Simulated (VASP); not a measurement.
Input of a VASP 6.6.1 run:

The input INCAR:

```
PREC = Accurate
ENCUT = 600
EDIFF = 1E-6
ISMEAR = 0
SIGMA = 0.1
LREAL = F
LASPH = T
NELM = 120
ALGO = Normal
ISIF = 2
LWAVE = F
LCHARG = F
GGA = PE
NBANDS = 24
GGA_COMPAT = F
```

Contents of KPOINTS:

```
Automatic mesh
0
Gamma
  4 4 6
```

The input POSCAR:

```
NaAl2O3
1.0
    2.9400186089     -4.6234901877      0.0000000000
    2.9400186089      4.6234901877      0.0000000000
   -1.3874156336      0.0000000000      2.6534224565
Na Al O
1 2 3
Direct
    0.0000000000      0.0000000000      0.0000000000
    0.3519093852      0.6480906148      0.0000000000
    0.6480906148      0.3519093852      0.0000000000
    0.5000000000      0.0000000000      0.0000000000
    0.0000000000      0.5000000000      0.0000000000
    0.5000000000      0.5000000000      0.5000000000
```

Potentials or basis: VASP PAW PBE potentials, release 64 (Na_pv, Al, O).

The run is started by

```console
$ cat potpaw_PBE.64/Na_pv/POTCAR potpaw_PBE.64/Al/POTCAR potpaw_PBE.64/O/POTCAR > POTCAR
$ mpirun -np 1 vasp_std > vasp.out
```

Q: What does it give for the largest force?

A: 0.096 eV/Å.

Q: What does it give for the band gap on the k mesh?

A: Zero (an odd number of electrons rules out a gap without spin polarisation).

Stress tensor (GPa, compression positive):
```
 0.45  0.00  0.60
 0.00 -0.30  0.00
 0.60  0.00  5.35
```

Caveat: the k points lie up to 0.39 Å⁻¹ apart, too coarse for converged energies and pressures of a metal; an odd number of electrons without spin polarisation forces a metal; a magnetic or distorted state may lie lower.

The PBE single point behind this (6 atoms in its input) took 74 s of wall time on one MPI rank of Intel Xeon 8481C. The host was shared with other jobs.
